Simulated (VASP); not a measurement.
# Zr4Si8H in VASP: single point with PBEsol

Aim: the single point of Zr4Si8H with PBEsol.

Program: VASP 6.6.1. These are calculated values, not measurements. Logs are shortened: lines on timing, memory, paths and dates and some standing lists are left out, and cuts for length are marked.

### 1 The cell of the first run

The cell holds a slab with vacuum, 13 atoms: a = 3.657 Å, b = 3.674 Å, c = 31.453 Å, α = 90.00°, β = 90.00°, γ = 90.00°.

### 2 Single point, PBEsol

File INCAR:

```
SYSTEM = Zr4Si8H
PREC     = Accurate       ! precision mode
ENCUT    = 520            ! plane-wave cutoff, eV
EDIFF    = 1E-6           ! SCF threshold, eV
ISMEAR   = 0              ! smearing method
SIGMA    = 0.1            ! smearing width, eV
LREAL    = .FALSE.        ! projectors in reciprocal space
LASPH    = .TRUE.         ! aspherical terms in the spheres
NELM     = 80             ! most SCF steps
ALGO     = Normal         ! electronic algorithm
ISIF     = 2              ! what is computed and relaxed
LWAVE    = .FALSE.        ! write WAVECAR
LCHARG   = .TRUE.         ! write CHGCAR
LDIPOL   = .TRUE.       
IDIPOL   = 3            
DIPOL    = 0.5 0.5 0.482
GGA      = PS             ! functional
LELF     = .TRUE.         ! ELF
LVHAR    = .TRUE.       
LVACPOTAV= .TRUE.       
NBANDS   = 52             ! bands
```

File KPOINTS:

```
Automatic mesh
0
G
  8 8 1
  0 0 0
```

File POSCAR:

```
Zr4Si8H
1.0
    3.6567655750      0.0000000000      0.0000000000
    0.0000000000      3.6742585520      0.0000000000
    0.0000000000      0.0000000000     31.4530958601
Si Zr H
8 4 1
Direct
    0.2500000000      0.5000000000      0.2702436682
    0.7500000000      0.0000000000      0.2704583514
    0.2500000000      0.0000000000      0.3611375859
    0.7500000000      0.0000000000      0.4111138191
    0.2500000000      0.0000000000      0.5024279006
    0.7500000000      0.5000000000      0.5023556793
    0.2500000000      0.5000000000      0.5953667887
    0.7500000000      0.5000000000      0.6480932133
    0.7500000000      0.5000000000      0.3376312043
    0.2500000000      0.5000000000      0.4346202008
    0.7500000000      0.0000000000      0.5691137127
    0.2500000000      0.0000000000      0.6619846606
    0.5000000000      0.2500000000      0.7065904714
```

Potentials or basis: VASP PAW PBE potentials, release 64 (Si, Zr_sv, H).

The run is started by

```bash
$ cat potpaw_PBE.64/Si/POTCAR potpaw_PBE.64/Zr_sv/POTCAR potpaw_PBE.64/H/POTCAR > POTCAR
$ mpirun -np 1 vasp_std > vasp.out
```

OUTCAR:

```text
SYSTEM = Zr4Si8H
   PREC = Accurate
   ENCUT = 520
   EDIFF = 1E-6
   ISMEAR = 0
   LREAL = .FALSE.
   LASPH = .TRUE.
   NELM = 80
   ISIF = 2
   GGA = PS

 ion  position               nearest neighbor table
   1  0.250  0.500  0.270-   2 2.59   2 2.59   2 2.59   2 2.59   9 2.80   9 2.80
   2  0.750  0.000  0.270-   1 2.59   1 2.59   1 2.59   1 2.59   9 2.80   9 2.80
   3  0.250  0.000  0.361-   4 2.41   4 2.41   9 2.70   9 2.70   9 2.70   9 2.70  10 2.95  10 2.95

   4  0.750  0.000  0.411-   3 2.41   3 2.41  10 2.70  10 2.70  10 2.70  10 2.70   9 2.95   9 2.95

   5  0.250  0.000  0.502-   6 2.59   6 2.59   6 2.59   6 2.59  11 2.78  11 2.78  10 2.81  10 2.81

   6  0.750  0.500  0.502-   5 2.59   5 2.59   5 2.59   5 2.59  11 2.79  11 2.79  10 2.81  10 2.81

   7  0.250  0.500  0.595-   8 2.47   8 2.47  11 2.72  11 2.72  11 2.72  11 2.72  12 2.79  12 2.79

   8  0.750  0.500  0.648-   7 2.47   7 2.47  12 2.63  12 2.63  12 2.63  12 2.63  11 3.09  11 3.09

   9  0.750  0.500  0.338-   3 2.70   3 2.70   3 2.70   3 2.70   1 2.80   1 2.80   2 2.80   2 2.80
                             4 2.95   4 2.95  10 3.56  10 3.56
  10  0.250  0.500  0.435-   4 2.70   4 2.70   4 2.70   4 2.70   6 2.81   6 2.81   5 2.81   5 2.81
                             3 2.95   3 2.95   9 3.56   9 3.56
  11  0.750  0.000  0.569-   7 2.72   7 2.72   7 2.72   7 2.72   5 2.78   5 2.78   6 2.79   6 2.79
                             8 3.09   8 3.09  12 3.45  12 3.45
  12  0.250  0.000  0.662-  13 1.91   8 2.63   8 2.63   8 2.63   8 2.63   7 2.79   7 2.79  11 3.45
                            11 3.45
  13  0.500  0.250  0.707-  12 1.91

  LATTYP: Found a simple orthorhombic cell.
 ALAT       =     3.6567655750
 B/A-ratio  =     1.0047837294
 C/A-ratio  =     8.6013432404

  Lattice vectors:

 A1 = (   3.6567655750,   0.0000000000,   0.0000000000)
 A2 = (   0.0000000000,   3.6742585520,   0.0000000000)
 A3 = (   0.0000000000,   0.0000000000,  31.4530958601)

Analysis of symmetry for initial positions (statically):
=====================================================================
 Subroutine PRICEL returns:
 Original cell was already a primitive cell.

 Routine SETGRP: Setting up the symmetry group for a
 simple orthorhombic supercell.

 Subroutine GETGRP returns: Found  1 space group operations
 (whereof  1 operations were pure point group operations)
 out of a pool of  8 trial point group operations.

The static configuration has the point symmetry C_1 .

Analysis of symmetry for dynamics (positions and initial velocities):
=====================================================================
 Subroutine PRICEL returns:
 Original cell was already a primitive cell.

 Routine SETGRP: Setting up the symmetry group for a
 simple orthorhombic supercell.

 Subroutine GETGRP returns: Found  1 space group operations
 (whereof  1 operations were pure point group operations)
 out of a pool of  8 trial point group operations.

The dynamic configuration has the point symmetry C_1 .

 Subroutine INISYM returns: Found  1 space group operations
 (whereof  1 operations are pure point group operations),
 and found     1 'primitive' translations

----------------------------------------------------------------------------------------

                                     Primitive cell

  volume of cell :     422.6007

  direct lattice vectors                    reciprocal lattice vectors
     3.656765575  0.000000000  0.000000000     0.273465712  0.000000000  0.000000000
     0.000000000  3.674258552  0.000000000     0.000000000  0.272163754  0.000000000
     0.000000000  0.000000000 31.453095860     0.000000000  0.000000000  0.031793373

  length of vectors
     3.656765575  3.674258552 31.453095860     0.273465712  0.272163754  0.031793373

  position of ions in fractional coordinates (direct lattice)
     0.250000000  0.500000000  0.270243668
     0.750000000  0.000000000  0.270458351
     0.250000000  0.000000000  0.361137586
     0.750000000  0.000000000  0.411113819
     0.250000000  0.000000000  0.502427901
     0.750000000  0.500000000  0.502355679
     0.250000000  0.500000000  0.595366789
     0.750000000  0.500000000  0.648093213
     0.750000000  0.500000000  0.337631204
     0.250000000  0.500000000  0.434620201
     0.750000000  0.000000000  0.569113713
     0.250000000  0.000000000  0.661984661
     0.500000000  0.250000000  0.706590471

  ion indices of the primitive-cell ions
   primitive index   ion index
                 1           1
                 2           2
                 3           3
                 4           4
                 5           5
                 6           6
                 7           7
                 8           8
                 9           9
                10          10
                11          11
                12          12
                13          13

----------------------------------------------------------------------------------------

 KPOINTS: Automatic mesh

Automatic generation of k-mesh.
 Grid dimensions read from file:
 generate k-points for:    8    8    1

 Generating k-lattice:

  Cartesian coordinates                     Fractional coordinates (reciprocal lattice)
     0.034183214  0.000000000  0.000000000     0.125000000  0.000000000  0.000000000
     0.000000000  0.034020469  0.000000000     0.000000000  0.125000000  0.000000000
     0.000000000  0.000000000  0.031793373     0.000000000  0.000000000  1.000000000

  Length of vectors
     0.034183214  0.034020469  0.031793373

  Shift w.r.t. Gamma in fractional coordinates (k-lattice)
     0.000000000  0.000000000  0.000000000

 Subroutine IBZKPT returns following result:
 ===========================================

 Found     34 irreducible k-points:

 Following reciprocal coordinates:
            Coordinates               Weight
  0.000000  0.000000  0.000000      1.000000
  0.125000  0.000000  0.000000      2.000000
  0.250000  0.000000  0.000000      2.000000
  0.375000  0.000000  0.000000      2.000000
  0.500000  0.000000  0.000000      1.000000
  0.000000  0.125000  0.000000      2.000000
[... 16 lines left out ...]
  0.125000  0.375000  0.000000      2.000000
  0.125000 -0.375000  0.000000      2.000000
 [... further k-points ...]
   k-points           NKPTS =     34   k-points in BZ     NKDIM =     34   number of bands    NBANDS=     52
   number of dos      NEDOS =    301   number of ions     NIONS =     13
   total plane-waves  NPLWV = 188160
   dimension x,y,z NGX =    28 NGY =   28 NGZ =  240
   dimension x,y,z NGXF=    56 NGYF=   56 NGZF=  480
   ions per type =               8   4   1
   NGX,Y,Z   is equivalent  to a cutoff of  12.73, 12.67, 12.69 a.u.
   NGXF,Y,Z  is equivalent  to a cutoff of  25.46, 25.34, 25.37 a.u.
 SYSTEM =  Zr4Si8H
   PREC   = accura    normal or accurate (medium, high low for compatibility)
   ISTART =      0    job   : 0-new  1-cont  2-samecut
   ICHARG =      2    charge: 1-file 2-atom 10-const
   ISPIN  =      1    spin polarized calculation?
   LNONCOLLINEAR =      F non collinear calculations
   LSORBIT =      F    spin-orbit coupling
   LASPH  =      T    aspherical Exc in radial PAW
   ENCUT  =  520.0 eV  38.22 Ry    6.18 a.u.   6.80  6.83 58.48*2*pi/ulx,y,z
   NELM   =     80;   NELMIN=  2; NELMDL= -5     # of ELM steps
   EDIFF  = 0.1E-05   stopping-criterion for ELM
   LREAL  =      F    real-space projection
   EDIFFG = 0.1E-04   stopping-criterion for IOM
   NSW    =      0    number of steps for IOM
   IBRION =     -1    ionic relax: 0-MD 1-quasi-New 2-CG
   NFREE  =      0    steps in history (QN), initial steepest desc. (CG)
   ISIF   =      2    stress and relaxation
   ISYM   =      2    0-nonsym 1-usesym 2-fastsym
   POTIM  = 0.5000    time-step for ionic-motion
   TEBEG  =    0.0;   TEEND  =   0.0 temperature during run
   PSTRESS=    0.0 pullay stress
   NELECT =      81.0000    total number of electrons
   NUPDOWN=      -1.0000    fix difference up-down
   EMIN   =  10.00;   EMAX   =-10.00  energy-range for DOS
   EFERMI =   0.00;   METHOD = LEGACY
   ISMEAR =     0;   SIGMA  =   0.10  broadening in eV -4-tet -1-fermi 0-gaus
   EFERMI_NEDOS =   21; number of points for ismear=-14 and -15
   IALGO  =     38    algorithm
   IMIX   =      4    mixing-type and parameters
     AMIX     =   0.40;   BMIX     =  1.00
     AMIX_MAG =   1.60;   BMIX_MAG =  1.00
  volume/ion in A,a.u.               =      32.51       219.37
  Fermi-wavevector in a.u.,A,eV,Ry     =   0.943901  1.783714 12.122097  0.890949
  Thomas-Fermi vector in A             =   2.071653
   LORBIT       =      0    0 simple, 1 ext, 2 COOP (PROOUT), +10 PAW based schemes
   GGA     = PS    functional components
   LHFCALC =     F    Hartree Fock is set to
   AEXX    =    0.0000 exact exchange contribution
   IVDW    =     0    specifies the selected vdW correction
   LEPSILON=     F    determine dielectric tensor
   LRPA    =     F    only Hartree local field effects (RPA)
 non-spin polarized calculation
 Gauss-broadening in eV      SIGMA  =   0.10
  energy-cutoff  :      520.00
  volume of cell :      422.60
 maximum number of plane-waves:     11452
 NGX is ok and might be reduce to    28

 dipolmoment           0.000000      0.000000      0.004431 electrons x Angstroem

 number of electron      80.9999998 magnetization

 dipolmoment           0.000000      0.000000     -0.039124 electrons x Angstroem

 Free energy of the ion-electron system (eV)
  ---------------------------------------------------
  ext. energy  EPLUGINS =         0.00000000
  ---------------------------------------------------
  free energy    TOTEN  =       -90.89392018 eV

  energy without entropy =      -90.86582618  energy(sigma->0) =      -90.87987318

 E-fermi :   2.0306     XC(G=0):  -5.9675

 val. band max:        2.0275415237   @ k =   0.0000   0.2500   0.0000
 cond. band min:       2.0316974621   @ k =   0.0000   0.5000   0.0000
 fundamental gap:      0.0041559384
 Fermi energy:         2.0305794824

 k-point     1 :       0.0000    0.0000    0.0000
  band No.  band energies     occupation
      1     -46.5561      2.00000
      2     -46.3693      2.00000
      3     -46.3085      2.00000
      4     -46.2934      2.00000
      5     -24.8282      2.00000
      6     -24.6671      2.00000
[... 44 lines left out ...]
     51       4.6791      0.00000
     52       4.7160      0.00000

 k-point     2 :       0.1250    0.0000    0.0000
  band No.  band energies     occupation
      1     -46.5545      2.00000
      2     -46.3676      2.00000
      3     -46.3070      2.00000
      4     -46.2920      2.00000
      5     -24.8248      2.00000
      6     -24.6670      2.00000
[... 44 lines left out ...]
     51       4.7362      0.00000
     52       4.8785      0.00000
[... 1153 lines left out ...]
     51       4.6658      0.00000
     52       4.8762      0.00000

 k-point    24 :       0.1250   -0.3750    0.0000
  band No.  band energies     occupation
      1     -46.5454      2.00000
      2     -46.3587      2.00000
      3     -46.2984      2.00000
      4     -46.2832      2.00000
      5     -24.8779      2.00000
      6     -24.7610      2.00000
[... 44 lines left out ...]
     51       4.7527      0.00000
     52       4.9378      0.00000

 [... further k-points ...]

------------------------ aborting loop because EDIFF is reached ----------------------------------------

  FORCE on cell =-STRESS in cart. coord.  units (eV):
  Direction    XX          YY          ZZ          XY          YZ          ZX
  --------------------------------------------------------------------------------------
  -------------------------------------------------------------------------------------
  Total       -1.4905734     -0.4509521      1.5703310      0.3785236      0.2145493     -0.2801724
  in kB       -5.6511094     -1.7096640      5.9534891      1.4350708      0.8134062     -1.0621985
  external PRESSURE =      -0.4690948 kB  Pullay stress =       0.0000000 kB

 VOLUME and BASIS-vectors are now :
 -----------------------------------------------------------------------------
  energy-cutoff  :      520.00
  volume of cell :      422.60
      direct lattice vectors                 reciprocal lattice vectors
     3.656765575  0.000000000  0.000000000     0.273465712  0.000000000  0.000000000
     0.000000000  3.674258552  0.000000000     0.000000000  0.272163754  0.000000000
     0.000000000  0.000000000 31.453095860     0.000000000  0.000000000  0.031793373

 POSITION                                       TOTAL-FORCE (eV/Angst)
 -----------------------------------------------------------------------------------
      0.91419      1.83713      8.50000         0.006865      0.000828     -0.169846
      2.74257      0.00000      8.50675        -0.006491     -0.001941     -0.265030
      0.91419      0.00000     11.35890        -0.000999      0.002454     -0.388978
      2.74257      0.00000     12.93080         0.006352      0.001219      0.039734
      0.91419      0.00000     15.80291        -0.007263      0.004722     -0.050549
      2.74257      1.83713     15.80064         0.012824      0.025469     -0.041143
      0.91419      1.83713     18.72613         0.185038      0.122452     -0.268690
      2.74257      1.83713     20.38454        -0.138841     -0.177307     -0.359001
      2.74257      1.83713     10.61955        -0.001499     -0.000450      0.721035
      0.91419      1.83713     13.67015        -0.001347     -0.001802      0.094432
      2.74257      0.00000     17.90039         0.018505     -0.076014      0.088119
      0.91419      0.00000     20.82147        -0.179758     -0.131392      0.581699
      1.82838      0.91856     22.22446         0.106616      0.231763      0.018217
 -----------------------------------------------------------------------------------
    total drift:                                0.000007     -0.000031      0.000181

  FREE ENERGIE OF THE ION-ELECTRON SYSTEM (eV)
  ---------------------------------------------------
  free  energy   TOTEN  =       -90.8939201838 eV

  energy  without entropy=      -90.8658261817  energy(sigma->0) =      -90.87987318

 vacuum level on the upper side and lower side of the slab         6.787         7.314
```

Run time: 38 min. Hardware: 1 thread of Intel Xeon Platinum 8488C (Sapphire Rapids), shared host; peak memory 0.8 GiB.

What came out:

- Free energy: -90.8939 eV
- Largest force: 0.721 eV/Å
- Band gap on the k mesh: zero (an odd number of electrons rules out a gap without spin polarisation)

Forces on the atoms (eV/Å):
```
Si   0.007  0.001 -0.170
Si  -0.006 -0.002 -0.265
Si  -0.001  0.002 -0.389
Si   0.006  0.001  0.040
Si  -0.007  0.005 -0.051
Si   0.013  0.025 -0.041
Si   0.185  0.122 -0.269
Si  -0.139 -0.177 -0.359
Zr  -0.001  0.000  0.721
Zr  -0.001 -0.002  0.094
Zr   0.019 -0.076  0.088
Zr  -0.180 -0.131  0.582
H    0.107  0.232  0.018
```

Caveat: the PAW data sets were made with another functional, which shifts forces and pressure a little; an odd number of electrons without spin polarisation forces a metal; a magnetic or distorted state may lie lower.
